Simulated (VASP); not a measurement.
## CaSe3: single point with PBE

The system is CaSe3.

```
Ca Se
1.0
     4.57496   -0.08093    0.12679
    -0.08093    4.73965   -0.06409
     0.12679   -0.06409    4.87744
Ca Se
1 3
Direct
  0.27761 0.86701 0.26107
  0.27791 0.37819 0.82068
  0.81335 0.88348 0.81129
  0.78815 0.34189 0.29269
```

```
Program             : VASP 6.6.1
Task                : single point
Functional          : PBE
Potentials or basis : VASP PAW PBE potentials, release 64 (Ca_sv, Se)
Cutoff              : 500 eV
k mesh              : 2 × 2 × 2, shifted
Occupations         : fermi-dirac, width 0.15 eV
Spin                : no spin polarisation
```

| Quantity | Value |
| --- | --- |
| Pressure | -5.5 GPa |
| Largest force | 0.416 eV/Å |
| Band gap on the k mesh | 0.34 eV (least direct gap 0.67 eV) |

Forces in eV/Å, atoms in the order of the input:
```
Ca  -0.092  0.043 -0.125
Se   0.199 -0.034 -0.170
Se  -0.118 -0.217 -0.065
Se   0.011  0.208  0.360
```

Stress tensor (GPa, compression positive):
```
-7.43 -0.42  1.56
-0.42 -5.71 -1.16
 1.56 -1.16 -3.47
```

Levels at points of the mesh, in eV from the valence-band top:
```tsv
k point	band 12	band 13	band 14	band 15	band 16	band 17
(0.25, 0.25, 0.25)	-1.75	-1.59	-0.22	0.46	0.93	3.22
```

It took 15 s on 1 thread of Intel(R) Xeon(R) Platinum 8488C (Sapphire Rapids) (shared host), peak memory 0.19 GiB.

Caveat: the k points lie up to 0.69 Å⁻¹ apart; a shifted mesh leaves out Γ, where band edges can lie. A k mesh can miss the band edges.
